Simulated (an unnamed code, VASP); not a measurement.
## Hg in VASP and in the unnamed code

The input INCAR:

```
SYSTEM = Hg
  ALGO = Normal
  EDIFF = 1E-6
  ENCUT = 400
  GGA = PE
  GGA_COMPAT = .False.
  ISIF = 2
  ISMEAR = 0
  LASPH = .True.
  LCHARG = .False.
  LREAL = .False.
  LWAVE = .False.
  NBANDS = 12
  NELM = 120
  PREC = Accurate
  SIGMA = 0.1
```

File KPOINTS:

```
k-points
0
Gamma
  8 8 8
  0 0 0
```

Contents of POSCAR:

```
Hg
1.0
    4.1787600400      0.0000000000      0.0000000000
    0.0000000000      4.1787600400      0.0000000000
    0.0000000000      0.0000000000      4.1787600400
Hg
1
Direct
    0.5000000000      0.5000000000      0.5000000000
```

Input for the unnamed code:

```yaml
crystal:
  lattice:
    - [4.17876004, 0.0, 0.0]
    - [0.0, 4.17876004, 0.0]
    - [0.0, 0.0, 4.17876004]
  atoms:
    - { symbol: Hg, position: [0.5, 0.5, 0.5] }
basis:
  ecutwfc: 420
  fft_grid_basis: typed
kpoints:
  mp_grid: { grid: [8, 8, 8] }
hamiltonian:
  xc: pbe
  pseudopotentials: { kind: paw }
scf:
  occupations: { method: gaussian, width: 0.1 }
output:
  forces: true
  stress: true
  eigenvalues: true
  bader: true
  write_density: true
  volumetric_format: npy
```

Alike in both runs: task single point; functional PBE; k mesh 8 × 8 × 8; occupations gaussian, width 0.1 eV; no spin polarisation.

```csv
,VASP,unnamed code
version,VASP 6.6.1,unnamed code
potentials or method,"VASP PAW PBE potentials, release 64 (Hg), cutoff 400 eV","scalar-relativistic, plane waves, PAW"
valence electrons in the cell,12,20
```

The unnamed code gave:

* gap on the k mesh at the Fermi level (eV): 2.33

Q: What did VASP give for the same quantities?

A: gap on the k mesh at the Fermi level (eV): 2.34.

The functional is the same, so the differences come from potentials, cutoffs and numerics. VASP's potentials hold 12 valence electrons a cell and the unnamed code's 20, so a difference there can come from the potentials and not from the codes.

Neither program's run includes spin-orbit coupling.

How long it took:

- unnamed code: 5.7 s of wall time on 1 thread of an Arm Neoverse N1, started by `dft run input.yaml --threads 1 --pin off --max-ram 2560MiB --backend cpu --events-out ev --progress --plain --runs-dir out`.

Each time is that of a single run on a shared host, so it is rough. A time includes anything else that the run computed. The unnamed code was a development build.
